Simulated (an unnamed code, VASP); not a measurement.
**SnSe in VASP and in the unnamed code**

Contents of INCAR:

```
SYSTEM = SnSe
PREC = Accurate ; ENCUT = 520
EDIFF = 1E-6 ; ISMEAR = 0
SIGMA = 0.05 ; LREAL = .FALSE.
LASPH = .TRUE. ; NELM = 80
ALGO = Normal ; ISIF = 2
LWAVE = .FALSE. ; LCHARG = .FALSE.
GGA = CA ; NBANDS = 28
```

Contents of KPOINTS:

```
Automatic mesh
0
G
  6 6 4
  0 0 0
```

The input POSCAR:

```
SnSe
1.0
    4.2853274191      0.0000000000      0.0000000000
    0.0000000000      4.2853274191      0.0000000000
    0.0000000000      0.0000000000     10.9906921300
Sn Se
2 2
Direct
    0.5000000000      0.0000000000      0.3810282541
    0.0000000000      0.5000000000      0.6189717459
    0.5000000000      0.0000000000      0.6251380981
    0.0000000000      0.5000000000      0.3748619019
```

Input for the unnamed code:

```yaml
crystal:
  lattice:
    - [4.2853274191, 0.0, 0.0]
    - [0.0, 4.2853274191, 0.0]
    - [0.0, 0.0, 10.99069213]
  atoms:
    - { symbol: Sn, position: [0.5, 0.0, 0.3810282541] }
    - { symbol: Sn, position: [0.0, 0.5, 0.6189717459] }
    - { symbol: Se, position: [0.5, 0.0, 0.6251380981] }
    - { symbol: Se, position: [0.0, 0.5, 0.3748619019] }
basis:
  ecutwfc: 420
kpoints:
  mp_grid: { grid: [6, 6, 4] }
hamiltonian:
  xc: lda
scf:
  occupations: { method: gaussian, width: 0.05 }
output:
  forces: true
  stress: true
  eigenvalues: true
```

Change from the starting cell: mode 8 (56.1 1/cm) frozen in, largest displacement +0.100 Å.

Alike in both runs: task single point; functional LDA; k mesh 6 × 6 × 4; occupations gaussian, width 0.05 eV; no spin polarisation.

|  | VASP | unnamed code |
| --- | --- | --- |
| version | VASP 6.6.1 | unnamed code |
| potentials or method | VASP PAW LDA potentials, release 64 (Sn_d, Se) | scalar-relativistic, plane waves, PAW |
| plane-wave cutoff (eV) | 520 | 420 |
| valence electrons in the cell | 40 | 60 |

|  | VASP | unnamed code | unnamed code less VASP |
| --- | --- | --- | --- |
| gap on the k mesh at the Fermi level (eV) | 1.44 | 1.44 | +0.005 |
| least direct gap on the mesh (eV) | 1.50 | 1.52 | +0.014 |
| rms of the force components (eV/Å) | 0.065 | 0.077 | +0.0117 |

LDA's correlation is that of Perdew and Zunger in VASP and of Perdew and Wang (1992) in the unnamed code. Atom by atom the forces differ by 0.013 eV/Å (rms over components). VASP's potentials hold 40 valence electrons a cell and the unnamed code's 60, so a difference there can come from the potentials and not from the codes.

Run times:

- unnamed code: 6.4 s of wall time on 2 threads of an Arm Neoverse V1, started by `dft run input.yaml --threads 2 --pin off --max-ram 5120MiB --backend cpu --events-out ev --progress --plain --runs-dir out`.

Each run was timed once on a host shared with other jobs, which can slow it. A time includes anything else that the run computed. The unnamed code was a development build.
